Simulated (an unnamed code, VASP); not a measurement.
TiAl in VASP and in the unnamed code

```
Ti Al
1.0
     2.86726    0.00000    0.00000
    -1.43363    2.47071    0.00000
     0.00000    0.00000    4.67808
Ti Al
1 1
Direct
  0.00000 0.00000 0.00000
  0.33333 0.66667 0.50000
```

Change from the starting cell: strain -0.0050 x Voigt [0, 1, 0, 0, 0, 0], atoms carried along.

Alike in both runs: task single point; functional r2SCAN; k mesh 18 × 18 × 10; occupations gaussian, width 0.15 eV; no spin polarisation.

|  | VASP | unnamed code |
| --- | --- | --- |
| version | VASP 6.6.1 | unnamed code |
| potentials or method | VASP PAW PBE potentials, release 64 (Ti_sv, Al) | scalar-relativistic, plane waves, PAW |
| plane-wave cutoff (eV) | 520 | 500 |
| valence electrons in the cell | 15 | 15 |

```tsv
	VASP	unnamed code	unnamed code less VASP
gap on the k mesh at the Fermi level (eV)	none	none	-
pressure (GPa)	-0.5	-0.6	-0.09
traceless stress, the component that is largest in VASP (GPa)	-1.40	-1.41	-0.007
rms of the force components (eV/Å)	0.010	0.010	0.0000
```

VASP's potentials were made for PBE, not for r2SCAN. Atom by atom the forces differ by 0.000 eV/Å (rms over components). A gap of «none» marks a metal or a gap that the smearing closes.

How long it took:

- unnamed code: 107 s of wall time on 1 thread of an Intel Xeon at 2.5 GHz (Skylake/Cascade Lake), started by `dft run input.yaml --threads 1 --pin off --max-ram 2560MiB --backend cpu --events-out ev --progress --plain --runs-dir out`.

Each time is that of a single run on a shared host, so it is rough. A time includes anything else that the run computed. The unnamed code was a development build.
